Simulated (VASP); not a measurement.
# AlGa3Sb2 (Cmm2) in VASP: single point with PBE

Aim: the single point of AlGa3Sb2 with PBE.

Everything below comes from runs of VASP 6.6.1. Logs are shortened: lines on timing, memory, paths and dates and some standing lists are left out, and cuts for length are marked.

## (1) The cell of the first run

Symmetry: Cmm2, No. 35, orthorhombic system. Conventional cell: a = 6.095 Å, b = 10.339 Å, c = 4.666 Å, α = 90.00°, β = 90.00°, γ = 90.00°. Within 3.6 Å of Al (site symmetry mm2) lie 6 Ga at 2.70 to 3.05 Å and 2 Sb at 2.85 Å. Within 3.6 Å of Ga (site symmetry m) lie 2 Al at 2.70 to 2.86 Å and 4 Ga at 2.71 to 3.06 Å and 4 Sb at 3.17 to 3.24 Å. Within 3.6 Å of Ga (site symmetry mm2) lie 4 Ga at 2.71 to 2.87 Å and 2 Sb at 2.93 Å and 2 Al at 3.05 Å. Sb (site symmetry m) has 1 Al at 2.85 Å and 5 Ga at 2.93 to 3.24 Å and 2 Sb at 3.05 Å within 3.8 Å.

The cell was generated, and may not be a known phase.

## (2) Single point, PBE

INCAR

```
SYSTEM = AlGa3Sb2
PREC = Accurate
ENCUT = 500
EDIFF = 1E-6
ISMEAR = 0
SIGMA = 0.2
LREAL = .FALSE.
LASPH = .TRUE.
NELM = 120
ALGO = Normal
ISIF = 2
LWAVE = .FALSE.
LCHARG = .FALSE.
GGA = PE
NBANDS = 35
GGA_COMPAT = .FALSE.
```

KPOINTS

```
Automatic mesh
0
G
  3 3 4
  0 0 0
```

POSCAR

```
AlGa3Sb2
1.0
    3.0473636352     -5.1696049983      0.0000000000
    3.0473636352      5.1696049983      0.0000000000
    0.0000000000      0.0000000000      4.6656932357
Al Ga Sb
1 3 2
Direct
    0.5000000000      0.5000000000      1.1677926690
    0.2513587411      0.2513587411      0.6474007813
    0.7486412589      0.7486412589      0.6474007813
    0.0000000000      0.0000000000      0.1683171307
    0.7458133761      0.2541866239      0.8893011889
    0.2541866239      0.7458133761      0.8893011889
```

Potentials or basis: VASP PAW PBE potentials, release 64 (Al, Ga_d, Sb).

On the command line:

```bash
$ cat potpaw_PBE.64/Al/POTCAR potpaw_PBE.64/Ga_d/POTCAR potpaw_PBE.64/Sb/POTCAR > POTCAR
$ mpirun -np 1 vasp_std > vasp.out
```

OUTCAR:

```text
SYSTEM = AlGa3Sb2
   PREC = Accurate
   ENCUT = 500
   EDIFF = 1E-6
   ISMEAR = 0
   LREAL = .FALSE.
   LASPH = .TRUE.
   NELM = 120
   ISIF = 2
   GGA = PE

 ion  position               nearest neighbor table
   1  0.500  0.500  0.168-   2 2.70   3 2.70   5 2.85   6 2.85   2 2.86   3 2.86   4 3.05   4 3.05

   2  0.251  0.251  0.647-   1 2.70   4 2.71   1 2.86   4 2.87   5 3.17   6 3.17   6 3.24   5 3.24

   3  0.749  0.749  0.647-   1 2.70   4 2.71   1 2.86   4 2.87   5 3.17   6 3.17   6 3.24   5 3.24

   4  0.000  0.000  0.168-   2 2.71   3 2.71   2 2.87   3 2.87   5 2.93   6 2.93   1 3.05   1 3.05

   5  0.746  0.254  0.889-   1 2.85   4 2.93   6 3.05   6 3.05   2 3.17   3 3.17   3 3.24   2 3.24

   6  0.254  0.746  0.889-   1 2.85   4 2.93   5 3.05   5 3.05   2 3.17   3 3.17   3 3.24   2 3.24

  LATTYP: Found a base centered orthorhombic cell.
 ALAT       =     6.0947272704
 B/A-ratio  =     1.6964188122
 C/A-ratio  =     0.7655294534

  Lattice vectors:

 A1 = (   3.0473636352,  -5.1696049983,   0.0000000000)
 A2 = (   3.0473636352,   5.1696049983,   0.0000000000)
 A3 = (   0.0000000000,   0.0000000000,   4.6656932357)

Analysis of symmetry for initial positions (statically):
=====================================================================
 Subroutine PRICEL returns:
 Original cell was already a primitive cell.

 Routine SETGRP: Setting up the symmetry group for a
 base centered orthorhombic supercell.

 Subroutine GETGRP returns: Found  4 space group operations
 (whereof  4 operations were pure point group operations)
 out of a pool of  8 trial point group operations.

The static configuration has the point symmetry C_2v.

Analysis of symmetry for dynamics (positions and initial velocities):
=====================================================================
 Subroutine PRICEL returns:
 Original cell was already a primitive cell.

 Routine SETGRP: Setting up the symmetry group for a
 base centered orthorhombic supercell.

 Subroutine GETGRP returns: Found  4 space group operations
 (whereof  4 operations were pure point group operations)
 out of a pool of  8 trial point group operations.

The dynamic configuration has the point symmetry C_2v.

 Subroutine INISYM returns: Found  4 space group operations
 (whereof  4 operations are pure point group operations),
 and found     1 'primitive' translations

----------------------------------------------------------------------------------------

                                     Primitive cell

  volume of cell :     147.0035

  direct lattice vectors                    reciprocal lattice vectors
     3.047363635 -5.169604998  0.000000000     0.164076251 -0.096719188  0.000000000
     3.047363635  5.169604998  0.000000000     0.164076251  0.096719188  0.000000000
     0.000000000  0.000000000  4.665693236     0.000000000  0.000000000  0.214330422

  length of vectors
     6.000936674  6.000936674  4.665693236     0.190461591  0.190461591  0.214330422

  position of ions in fractional coordinates (direct lattice)
     0.500000000  0.500000000  0.167792669
     0.251358741  0.251358741  0.647400781
     0.748641259  0.748641259  0.647400781
     0.000000000  0.000000000  0.168317131
     0.745813376  0.254186624  0.889301189
     0.254186624  0.745813376  0.889301189

  ion indices of the primitive-cell ions
   primitive index   ion index
                 1           1
                 2           2
                 3           3
                 4           4
                 5           5
                 6           6

----------------------------------------------------------------------------------------

 KPOINTS: Automatic mesh

Automatic generation of k-mesh.
 Grid dimensions read from file:
 generate k-points for:    3    3    4

 Generating k-lattice:

  Cartesian coordinates                     Fractional coordinates (reciprocal lattice)
     0.054692084 -0.032239729  0.000000000     0.333333333  0.000000000  0.000000000
     0.054692084  0.032239729  0.000000000     0.000000000  0.333333333  0.000000000
     0.000000000  0.000000000  0.053582605     0.000000000  0.000000000  0.250000000

  Length of vectors
     0.063487197  0.063487197  0.053582605

  Shift w.r.t. Gamma in fractional coordinates (k-lattice)
     0.000000000  0.000000000  0.000000000

 Subroutine IBZKPT returns following result:
 ===========================================

 Found     12 irreducible k-points:

 Following reciprocal coordinates:
            Coordinates               Weight
  0.000000  0.000000  0.000000      1.000000
  0.333333  0.000000  0.000000      4.000000
  0.333333  0.333333  0.000000      2.000000
 -0.333333  0.333333  0.000000      2.000000
  0.000000  0.000000  0.250000      2.000000
  0.333333  0.000000  0.250000      8.000000
  0.333333  0.333333  0.250000      4.000000
 -0.333333  0.333333  0.250000      4.000000
  0.000000  0.000000  0.500000      1.000000
  0.333333  0.000000  0.500000      4.000000
  0.333333  0.333333  0.500000      2.000000
 -0.333333  0.333333  0.500000      2.000000
   k-points           NKPTS =     12   k-points in BZ     NKDIM =     12   number of bands    NBANDS=     35
   number of dos      NEDOS =    301   number of ions     NIONS =      6
   total plane-waves  NPLWV =  82944
   dimension x,y,z NGX =    48 NGY =   48 NGZ =   36
   dimension x,y,z NGXF=    96 NGYF=   96 NGZF=   72
   ions per type =               1   3   2
   NGX,Y,Z   is equivalent  to a cutoff of  13.30, 13.30, 12.83 a.u.
   NGXF,Y,Z  is equivalent  to a cutoff of  26.60, 26.60, 25.65 a.u.
 SYSTEM =  AlGa3Sb2
   PREC   = accura    normal or accurate (medium, high low for compatibility)
   ISTART =      0    job   : 0-new  1-cont  2-samecut
   ICHARG =      2    charge: 1-file 2-atom 10-const
   ISPIN  =      1    spin polarized calculation?
   LNONCOLLINEAR =      F non collinear calculations
   LSORBIT =      F    spin-orbit coupling
   LASPH  =      T    aspherical Exc in radial PAW
   ENCUT  =  500.0 eV  36.75 Ry    6.06 a.u.  10.94 10.94  8.51*2*pi/ulx,y,z
   NELM   =    120;   NELMIN=  2; NELMDL= -5     # of ELM steps
   EDIFF  = 0.1E-05   stopping-criterion for ELM
   LREAL  =      F    real-space projection
   EDIFFG = 0.1E-04   stopping-criterion for IOM
   NSW    =      0    number of steps for IOM
   IBRION =     -1    ionic relax: 0-MD 1-quasi-New 2-CG
   NFREE  =      0    steps in history (QN), initial steepest desc. (CG)
   ISIF   =      2    stress and relaxation
   ISYM   =      2    0-nonsym 1-usesym 2-fastsym
   POTIM  = 0.5000    time-step for ionic-motion
   TEBEG  =    0.0;   TEEND  =   0.0 temperature during run
   PSTRESS=    0.0 pullay stress
   NELECT =      52.0000    total number of electrons
   NUPDOWN=      -1.0000    fix difference up-down
   EMIN   =  10.00;   EMAX   =-10.00  energy-range for DOS
   EFERMI =   0.00;   METHOD = LEGACY
   ISMEAR =     0;   SIGMA  =   0.20  broadening in eV -4-tet -1-fermi 0-gaus
   EFERMI_NEDOS =   21; number of points for ismear=-14 and -15
   IALGO  =     38    algorithm
   IMIX   =      4    mixing-type and parameters
     AMIX     =   0.40;   BMIX     =  1.00
     AMIX_MAG =   1.60;   BMIX_MAG =  1.00
  volume/ion in A,a.u.               =      24.50       165.34
  Fermi-wavevector in a.u.,A,eV,Ry     =   1.157799  2.187924 18.238604  1.340500
  Thomas-Fermi vector in A             =   2.294408
   LORBIT       =      0    0 simple, 1 ext, 2 COOP (PROOUT), +10 PAW based schemes
   GGA     = PE    functional components
   LHFCALC =     F    Hartree Fock is set to
   AEXX    =    0.0000 exact exchange contribution
   IVDW    =     0    specifies the selected vdW correction
   LEPSILON=     F    determine dielectric tensor
   LRPA    =     F    only Hartree local field effects (RPA)
 non-spin polarized calculation
 Gauss-broadening in eV      SIGMA  =   0.20
  energy-cutoff  :      500.00
  volume of cell :      147.00
 maximum number of plane-waves:      3741
 NGX is ok and might be reduce to    48

 number of electron      52.0000002 magnetization

 Free energy of the ion-electron system (eV)
  ---------------------------------------------------
  ext. energy  EPLUGINS =         0.00000000
  ---------------------------------------------------
  free energy    TOTEN  =       -20.15636930 eV

  energy without entropy =      -20.12453314  energy(sigma->0) =      -20.14045122

 E-fermi :   5.5230     XC(G=0):  -9.7222

 val. band max:        5.4443492220   @ k =   0.3333   0.0000   0.5000
 cond. band min:       5.7064984411   @ k =  -0.3333   0.3333   0.5000
 fundamental gap:      0.2621492191
 Fermi energy:         5.5229922421

 k-point     1 :       0.0000    0.0000    0.0000
  band No.  band energies     occupation
      1      -9.5130      2.00000
      2      -9.4797      2.00000
      3      -9.4531      2.00000
      4      -9.4313      2.00000
      5      -9.4089      2.00000
      6      -9.3907      2.00000
[... 27 lines left out ...]
     34       9.6142      0.00000
     35      10.0328      0.00000

 k-point     2 :       0.3333    0.0000    0.0000
  band No.  band energies     occupation
      1      -9.4942      2.00000
      2      -9.4846      2.00000
      3      -9.4366      2.00000
      4      -9.4288      2.00000
      5      -9.3919      2.00000
      6      -9.3703      2.00000
[... 27 lines left out ...]
     34      10.0793      0.00000
     35      10.1991      0.00000

 k-point     3 :       0.3333    0.3333    0.0000
  band No.  band energies     occupation
      1      -9.4941      2.00000
      2      -9.4834      2.00000
      3      -9.4371      2.00000
      4      -9.4312      2.00000
      5      -9.3884      2.00000
      6      -9.3705      2.00000
[... 27 lines left out ...]
     34       9.8865      0.00000
     35      10.3760      0.00000

 k-point     4 :      -0.3333    0.3333    0.0000
  band No.  band energies     occupation
      1      -9.5117      2.00000
      2      -9.4798      2.00000
      3      -9.4530      2.00000
      4      -9.4353      2.00000
      5      -9.4049      2.00000
      6      -9.3905      2.00000
[... 27 lines left out ...]
     34      10.2167      0.00000
     35      10.9402      0.00000

 k-point     5 :       0.0000    0.0000    0.2500
  band No.  band energies     occupation
      1      -9.5216      2.00000
      2      -9.4906      2.00000
      3      -9.4492      2.00000
      4      -9.4425      2.00000
      5      -9.4133      2.00000
      6      -9.3813      2.00000
[... 27 lines left out ...]
     34      11.2052      0.00000
     35      11.5395      0.00000

 k-point     6 :       0.3333    0.0000    0.2500
  band No.  band energies     occupation
      1      -9.5044      2.00000
      2      -9.4939      2.00000
      3      -9.4360      2.00000
      4      -9.4143      2.00000
      5      -9.3940      2.00000
      6      -9.3881      2.00000
[... 27 lines left out ...]
     34       9.9875      0.00000
     35      11.0500      0.00000

 k-point     7 :       0.3333    0.3333    0.2500
  band No.  band energies     occupation
      1      -9.5040      2.00000
      2      -9.4936      2.00000
      3      -9.4353      2.00000
      4      -9.4149      2.00000
      5      -9.3918      2.00000
      6      -9.3888      2.00000
[... 27 lines left out ...]
     34       9.2690      0.00000
     35       9.9279      0.00000

 k-point     8 :      -0.3333    0.3333    0.2500
  band No.  band energies     occupation
      1      -9.5207      2.00000
      2      -9.4907      2.00000
      3      -9.4478      2.00000
      4      -9.4424      2.00000
      5      -9.4117      2.00000
      6      -9.3801      2.00000
[... 27 lines left out ...]
     34      10.4884      0.00000
     35      10.6311      0.00000

 k-point     9 :       0.0000    0.0000    0.5000
  band No.  band energies     occupation
      1      -9.5346      2.00000
      2      -9.4984      2.00000
      3      -9.4576      2.00000
      4      -9.4515      2.00000
      5      -9.3950      2.00000
      6      -9.3760      2.00000
[... 27 lines left out ...]
     34      12.0305      0.00000
     35      12.3025      0.00000

 k-point    10 :       0.3333    0.0000    0.5000
  band No.  band energies     occupation
      1      -9.5146      2.00000
      2      -9.5013      2.00000
      3      -9.4405      2.00000
      4      -9.4082      2.00000
      5      -9.3988      2.00000
      6      -9.3735      2.00000
[... 27 lines left out ...]
     34      10.7999      0.00000
     35      11.9427      0.00000

 k-point    11 :       0.3333    0.3333    0.5000
  band No.  band energies     occupation
      1      -9.5142      2.00000
      2      -9.5014      2.00000
      3      -9.4379      2.00000
      4      -9.4061      2.00000
      5      -9.3989      2.00000
      6      -9.3741      2.00000
[... 27 lines left out ...]
     34      10.1306      0.00000
     35      10.2748      0.00000

 k-point    12 :      -0.3333    0.3333    0.5000
  band No.  band energies     occupation
      1      -9.5341      2.00000
      2      -9.4985      2.00000
      3      -9.4542      2.00000
      4      -9.4501      2.00000
      5      -9.3932      2.00000
      6      -9.3766      2.00000
[... 27 lines left out ...]
     34      10.8206      0.00000
     35      11.3776      0.00000

------------------------ aborting loop because EDIFF is reached ----------------------------------------

  FORCE on cell =-STRESS in cart. coord.  units (eV):
  Direction    XX          YY          ZZ          XY          YZ          ZX
  --------------------------------------------------------------------------------------
  -------------------------------------------------------------------------------------
  Total       -0.5431756     -0.1847059      0.1073459      0.0000000      0.0000000      0.0000000
  in kB       -5.9200181     -2.0130913      1.1699521      0.0000000      0.0000000      0.0000000
  external PRESSURE =      -2.2543858 kB  Pullay stress =       0.0000000 kB

 VOLUME and BASIS-vectors are now :
 -----------------------------------------------------------------------------
  energy-cutoff  :      500.00
  volume of cell :      147.00
      direct lattice vectors                 reciprocal lattice vectors
     3.047363635 -5.169604998  0.000000000     0.164076251 -0.096719188  0.000000000
     3.047363635  5.169604998  0.000000000     0.164076251  0.096719188  0.000000000
     0.000000000  0.000000000  4.665693236     0.000000000  0.000000000  0.214330422

 POSITION                                       TOTAL-FORCE (eV/Angst)
 -----------------------------------------------------------------------------------
      3.04736      0.00000      0.78287        -0.000000     -0.000000     -0.050372
      1.53196      0.00000      3.02057        -0.031948     -0.000000      0.028297
      4.56276      0.00000      3.02057         0.031948     -0.000000      0.028297
      0.00000      0.00000      0.78532         0.000000     -0.000000      0.001733
      3.04736     -2.54152      4.14921        -0.000000      0.037461     -0.003977
      3.04736      2.54152      4.14921        -0.000000     -0.037461     -0.003977
 -----------------------------------------------------------------------------------
    total drift:                                0.000000     -0.000000     -0.001139

  FREE ENERGIE OF THE ION-ELECTRON SYSTEM (eV)
  ---------------------------------------------------
  free  energy   TOTEN  =       -20.1563692957 eV

  energy  without entropy=      -20.1245331408  energy(sigma->0) =      -20.14045122
```

Wall time 52 s (1 thread of Intel Xeon 8481C, shared host); peak memory 0.29 GiB.

Results:

```
Free energy            : -20.1564 eV
Pressure               : -0.2 GPa
Largest force          : 0.050 eV/Å
Band gap on the k mesh : zero (bands 26 and 27 overlap by 1.98 eV)
```

Forces in eV/Å, atoms in the order of the input:
```
Al   0.000  0.000 -0.050
Ga  -0.032  0.000  0.028
Ga   0.032  0.000  0.028
Ga   0.000  0.000  0.002
Sb   0.000  0.037 -0.004
Sb   0.000 -0.037 -0.004
```

Levels at points of the mesh, in eV from the Fermi level:
```csv
k point,band 24,band 25,band 26,band 27,band 28,band 29
"(0.00, 0.00, 0.00)",-2.18,0.57,0.88,1.24,1.57,1.96
"(0.00, 0.00, 0.50)",-3.10,-2.87,-1.52,-1.10,-0.30,1.82
```

Caveat: the k points lie up to 0.40 Å⁻¹ apart, too coarse for converged energies and pressures of a metal; spin-orbit coupling is left out, which moves the levels of the heavy elements.

The gap in the log of VASP goes by the Fermi energy; the results here count the filled bands.